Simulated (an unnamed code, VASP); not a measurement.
Ta2N in VASP and in the unnamed code

The input INCAR:

```
SYSTEM = Ta2N
PREC = Accurate
ENCUT = 520
EDIFF = 1E-7
ISMEAR = 0
SIGMA = 0.15
LREAL = .False.
LASPH = .True.
NELM = 80
ALGO = Normal
ISIF = 2
LWAVE = .False.
LCHARG = .False.
NBANDS = 20
```

File KPOINTS:

```
Automatic mesh
0
Gamma
  18 18 10
  0 0 0
```

File POSCAR:

```
Ta2N
1.0
    3.0073721263      0.0000000000      0.0000000000
   -1.5036860632      2.6044606600      0.0000000000
    0.0000000000      0.0000000000      5.0944883819
Ta N
2 1
Direct
    0.6666666667      0.3333333333      0.7466885012
    0.3333333333      0.6666666667      0.2533114988
    0.0000000000      0.0000000000      0.0000000000
```

Input for the unnamed code:

```yaml
crystal:
  lattice:
    - [3.0073721263, 0.0, 0.0]
    - [-1.5036860632, 2.60446066, 0.0]
    - [0.0, 0.0, 5.0944883819]
  atoms:
    - { symbol: Ta, position: [0.6666666667, 0.3333333333, 0.7466885012] }
    - { symbol: Ta, position: [0.3333333333, 0.6666666667, 0.2533114988] }
    - { symbol: "N", position: [0.0, 0.0, 0.0] }
basis:
  ecutwfc: 520.0
kpoints:
  mp_grid: { grid: [18, 18, 10] }
hamiltonian:
  xc: lda
  pseudopotentials: { kind: paw, paw: { folder: soft_1 } }
scf:
  occupations: { method: gaussian, width: 0.15 }
output:
  forces: true
  stress: true
  eigenvalues: true
```

Alike in both runs: task single point; functional LDA; k mesh 18 × 18 × 10; occupations gaussian, width 0.15 eV; no spin polarisation.

|  | VASP | unnamed code |
| --- | --- | --- |
| version | VASP 6.6.1 | unnamed code |
| potentials or method | VASP PAW LDA potentials, release 64 (Ta_pv, N), cutoff 520 eV | scalar-relativistic, plane waves, PAW |
| valence electrons in the cell | 27 | 31 |

|  | VASP | unnamed code | unnamed code less VASP |
| --- | --- | --- | --- |
| gap on the k mesh at the Fermi level (eV) | none | none | - |
| pressure (GPa) | -5.9 | -7.3 | -1.42 |
| traceless stress, the component that is largest in VASP (GPa) | -10.56 | -10.44 | +0.119 |
| rms of the force components (eV/Å) | 0.202 | 0.178 | -0.0240 |

LDA's correlation is that of Perdew and Zunger in VASP and of Perdew and Wang (1992) in the unnamed code. Atom by atom the forces differ by 0.024 eV/Å (rms over components). A gap of «none» marks a metal or a gap that the smearing closes. VASP's potentials hold 27 valence electrons a cell and the unnamed code's 31, so a difference there can come from the potentials and not from the codes.

Neither program's run includes spin-orbit coupling.

Time and hardware:

- unnamed code: 18 s of wall time on 2 threads of an Arm Neoverse N1, started by `dft run input.yaml --threads 2 --pin off --max-ram 4096MiB --backend cpu --events-out ev --progress --plain --runs-dir out`.

Each time is that of a single run on a host shared with other jobs, which can slow it. A run may also have computed things that aren't shown. The unnamed code was a development build.
